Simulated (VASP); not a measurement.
# Rh (Im-3m) in VASP: relaxation of cell and atoms with LDA

Aim: the relaxation of cell and atoms of Rh with LDA.

Program: VASP 6.6.1. These are calculated values, not measurements. Logs are shortened: lines on timing, memory, paths and dates and some standing lists are left out, and cuts for length are marked.

### 1 The cell of the first run

The structure is cubic, space group Im-3m (No. 229). Conventional cell: a = 2.980 Å, b = 2.980 Å, c = 2.980 Å, α = 90.00°, β = 90.00°, γ = 90.00°. Within 3.4 Å of Rh (site symmetry m-3m) lie 14 Rh at 2.58 to 2.98 Å.

This isn't the form of Rh at room conditions, which is fcc.

### 2 Relaxation of cell and atoms, LDA

Input file INCAR:

```
  PREC = Accurate
  ENCUT = 500
  EDIFF = 1E-7
  ISMEAR = -1
  SIGMA = 0.05
  LREAL = F
  LASPH = T
  NELM = 120
  ALGO = Normal
  ISIF = 3
  LWAVE = F
  LCHARG = F
  IBRION = 2
  NSW = 60
  EDIFFG = -0.005
  GGA_COMPAT = F
  NELMIN = 4
```

Input file KPOINTS:

```
regular mesh
0
Gamma
  20 20 20
```

Input file POSCAR:

```
Rh
1.0
   -1.4897824105      1.4897824105      1.4897824105
    1.4897824105     -1.4897824105      1.4897824105
    1.4897824105      1.4897824105     -1.4897824105
Rh
1
Direct
    0.0000000000      0.0000000000      0.0000000000
```

Potentials or basis: VASP PAW LDA potentials, release 64 (Rh_pv).

On the command line:

```bash
> cat potpaw_LDA.64/Rh_pv/POTCAR > POTCAR
> mpirun -np 1 vasp_std > vasp.out
```

OUTCAR:

```text
PREC = Accurate
   ENCUT = 500
   EDIFF = 1E-7
   ISMEAR = -1
   LREAL = F
   LASPH = T
   NELM = 120
   ISIF = 3
   IBRION = 2
   NSW = 60
   EDIFFG = -0.005
   NELMIN = 4

 ion  position               nearest neighbor table
   1  0.000  0.000  0.000-

  LATTYP: Found a body centered cubic cell.
 ALAT       =     2.9795648210

  Lattice vectors:

 A1 = (  -1.4897824105,   1.4897824105,   1.4897824105)
 A2 = (   1.4897824105,  -1.4897824105,   1.4897824105)
 A3 = (   1.4897824105,   1.4897824105,  -1.4897824105)

Analysis of symmetry for initial positions (statically):
=====================================================================
 Subroutine PRICEL returns:
 Original cell was already a primitive cell.

 Routine SETGRP: Setting up the symmetry group for a
 body centered cubic supercell.

 Subroutine GETGRP returns: Found 48 space group operations
 (whereof 48 operations were pure point group operations)
 out of a pool of 48 trial point group operations.

The static configuration has the point symmetry O_h .

Analysis of symmetry for dynamics (positions and initial velocities):
=====================================================================
 Subroutine PRICEL returns:
 Original cell was already a primitive cell.

 Routine SETGRP: Setting up the symmetry group for a
 body centered cubic supercell.

 Subroutine GETGRP returns: Found 48 space group operations
 (whereof 48 operations were pure point group operations)
 out of a pool of 48 trial point group operations.

The dynamic configuration has the point symmetry O_h .

 Subroutine INISYM returns: Found 48 space group operations
 (whereof 48 operations are pure point group operations),
 and found     1 'primitive' translations

----------------------------------------------------------------------------------------

                                     Primitive cell

  volume of cell :      13.2260

  direct lattice vectors                    reciprocal lattice vectors
    -1.489782410  1.489782410  1.489782410     0.000000000  0.335619481  0.335619481
     1.489782410 -1.489782410  1.489782410     0.335619481  0.000000000  0.335619481
     1.489782410  1.489782410 -1.489782410     0.335619481  0.335619481  0.000000000

  length of vectors
     2.580378827  2.580378827  2.580378827     0.474637622  0.474637622  0.474637622

  position of ions in fractional coordinates (direct lattice)
     0.000000000  0.000000000  0.000000000

[... 93 lines left out ...]
   IMIX   =      4    mixing-type and parameters
     AMIX     =   0.40;   BMIX     =  1.00
     AMIX_MAG =   1.60;   BMIX_MAG =  1.00
  volume/ion in A,a.u.               =      13.23        89.25
  Fermi-wavevector in a.u.,A,eV,Ry     =   1.707245  3.226224 39.656684  2.914684
  Thomas-Fermi vector in A             =   2.786133
   LORBIT       =      0    0 simple, 1 ext, 2 COOP (PROOUT), +10 PAW based schemes
   GGA     = CA    functional components
   LHFCALC =     F    Hartree Fock is set to
   AEXX    =    0.0000 exact exchange contribution
   IVDW    =     0    specifies the selected vdW correction
   LEPSILON=     F    determine dielectric tensor
   LRPA    =     F    only Hartree local field effects (RPA)
 conjugate gradient relaxation of ions
 non-spin polarized calculation
  energy-cutoff  :      500.00
  volume of cell :       13.23
 maximum number of plane-waves:       370
   NGX =  9   NGY =  9   NGZ =  9

--------------------------------------- Ionic step        1  -------------------------------------------

 number of electron      15.0000001 magnetization

 Free energy of the ion-electron system (eV)
  ---------------------------------------------------
  ext. energy  EPLUGINS =         0.00000000
  ---------------------------------------------------
  free energy    TOTEN  =        -8.28273153 eV

  energy without entropy =       -8.26366693  energy(sigma->0) =       -8.27319923

------------------------ aborting loop because EDIFF is reached ----------------------------------------

  FORCE on cell =-STRESS in cart. coord.  units (eV):
  Direction    XX          YY          ZZ          XY          YZ          ZX
  --------------------------------------------------------------------------------------
  -------------------------------------------------------------------------------------
  Total        0.7712810      0.7712810      0.7712810      0.0000000      0.0000000     -0.0000000
  in kB       93.4317953     93.4317953     93.4317953      0.0000000      0.0000000     -0.0000000
  external PRESSURE =      93.4317953 kB  Pullay stress =       0.0000000 kB
[... 92 lines left out ...]
--------------------------------------- Ionic step        4  -------------------------------------------

 number of electron      14.9999994 magnetization

 Free energy of the ion-electron system (eV)
  ---------------------------------------------------
  ext. energy  EPLUGINS =         0.00000000
  ---------------------------------------------------
  free energy    TOTEN  =        -8.29415642 eV

  energy without entropy =       -8.27431613  energy(sigma->0) =       -8.28423627

 E-fermi :  11.6899     XC(G=0): -14.3928

 val. band max:       11.6889904543   @ k =  -0.3500   0.3500   0.3000
 cond. band min:      11.6957812297   @ k =   0.3000   0.2500   0.0500
 fundamental gap:      0.0067907754
 Fermi energy:        11.6898908321

 k-point     1 :       0.0000    0.0000    0.0000
  band No.  band energies     occupation
      1     -34.1502      2.00000
      2     -34.1502      2.00000
      3     -34.1502      2.00000
      4       3.7785      2.00000
      5       8.6424      2.00000
      6       8.6424      2.00000
      7       8.6424      2.00000
      8      11.2279      1.99981
      9      11.2279      1.99981
     10      30.1436      0.00000
     11      30.1436      0.00000
[... 309 lines left out ...]
 k-point    24 :       0.2500    0.1000    0.0000
  band No.  band energies     occupation
      1     -34.6802      2.00000
      2     -34.3299      2.00000
      3     -34.1783      2.00000
      4       6.1843      2.00000
      5       7.6132      2.00000
      6       8.8896      2.00000
      7      10.7291      2.00000
      8      11.5276      1.92510
      9      12.0828      0.00077
     10      26.6120      0.00000
     11      28.2608      0.00000

 [... further k-points ...]

------------------------ aborting loop because EDIFF is reached ----------------------------------------

  FORCE on cell =-STRESS in cart. coord.  units (eV):
  Direction    XX          YY          ZZ          XY          YZ          ZX
  --------------------------------------------------------------------------------------
  -------------------------------------------------------------------------------------
  Total       -0.0021847     -0.0021847     -0.0021847      0.0000000     -0.0000000      0.0000000
  in kB       -0.2568060     -0.2568060     -0.2568060      0.0000000     -0.0000000      0.0000000
  external PRESSURE =      -0.2568060 kB  Pullay stress =       0.0000000 kB
[... 16 lines left out ...]
  FREE ENERGIE OF THE ION-ELECTRON SYSTEM (eV)
  ---------------------------------------------------
  free  energy   TOTEN  =        -8.2941564216 eV

  energy  without entropy=       -8.2743161258  energy(sigma->0) =       -8.28423627

 reached required accuracy - stopping structural energy minimisation
```

OSZICAR:

```text
N       E                     dE             d eps       ncg     rms          rms(c)
DAV:   1     0.113290676486E+03    0.11329E+03   -0.92898E+03  5654   0.143E+03
DAV:   2    -0.725217214972E+01   -0.12054E+03   -0.11567E+03  5806   0.387E+02
[... 28 lines left out ...]
   3 F= -.82941443E+01 E0= -.82842117E+01  d E =-.114127E-01
       N       E                     dE             d eps       ncg     rms          rms(c)
DAV:   1    -0.829442866080E+01   -0.28437E-03   -0.41091E-03  5848   0.107E+00    0.121E-01
DAV:   2    -0.829415829054E+01    0.27037E-03   -0.70844E-04  5791   0.395E-01    0.201E-02
DAV:   3    -0.829415615705E+01    0.21335E-05   -0.70013E-06  5950   0.356E-02    0.114E-02
DAV:   4    -0.829415642863E+01   -0.27158E-06   -0.19186E-06  5770   0.170E-02    0.698E-04
DAV:   5    -0.829415642157E+01    0.70600E-08   -0.29158E-08  3401   0.271E-03
   4 F= -.82941564E+01 E0= -.82842363E+01  d E =-.114249E-01
```

CONTCAR:

```text
Rh
   1.00000000000000
    -1.5048060068219882    1.5048060068219882    1.5048060068219882
     1.5048060068219882   -1.5048060068219882    1.5048060068219882
     1.5048060068219882    1.5048060068219882   -1.5048060068219882
  Rh
     1
Direct
     0.0000000000000000    0.0000000000000000    0.0000000000000000

  0.00000000E+00  0.00000000E+00  0.00000000E+00
```

Run time: 73 s. Hardware: 1 thread of Intel Xeon 8481C, shared host; peak memory 0.15 GiB.

Results:

- Free energy: -8.2942 eV
- Relaxed volume: 13.63 Å³/atom
- Relaxed cell: a = 2.606 Å, b = 2.606 Å, c = 2.606 Å, α = 109.47°, β = 109.47°, γ = 109.47°
- Space group after relaxing (to 0.1 Å): Im-3m (No. 229)
- Energy gained by relaxing: 11.4 meV/atom
- Ionic steps: 4
- Pressure after relaxing: 0.0 GPa
- Band gap on the k mesh: zero (an odd number of electrons rules out a gap without spin polarisation)

Step by step:
```
step  energy change (eV)  largest force (eV/Å)  pressure (GPa)  volume (Å³)
   1              0.0000                0.0000            9.34        13.23
   2              0.0603                0.0000          -18.84        14.76
   3             -0.0114                0.0000           -0.29        13.64
   4             -0.0114                0.0000           -0.03        13.63
```

Final structure:
```cif
data_structure
_symmetry_space_group_name_H-M 'P 1'
_symmetry_Int_Tables_number 1
_cell_length_a 2.6064
_cell_length_b 2.6064
_cell_length_c 2.6064
_cell_angle_alpha 109.471
_cell_angle_beta 109.471
_cell_angle_gamma 109.471
_cell_volume 13.63
loop_
_atom_site_label
_atom_site_type_symbol
_atom_site_fract_x
_atom_site_fract_y
_atom_site_fract_z
_atom_site_occupancy
Rh1 Rh 0.00000 0.00000 0.00000 1
```

Levels at points of the mesh, in eV from the Fermi level:
| k point | band 3 | band 4 | band 5 | band 6 | band 7 | band 8 | band 9 | band 10 | band 11 |
| --- | --- | --- | --- | --- | --- | --- | --- | --- | --- |
| (0.00, 0.00, 0.00) | -45.84 | -7.91 | -3.05 | -3.05 | -3.05 | -0.46 | -0.46 | 18.45 | 18.45 |
| (0.50, 0.00, 0.00) | -45.84 | -6.08 | -4.63 | -0.53 | -0.09 | 1.28 | 1.69 | 9.61 | 14.61 |
| (0.50, 0.50, 0.50) | -46.40 | -6.08 | -6.08 | 1.15 | 1.15 | 1.15 | 9.52 | 9.52 | 9.52 |
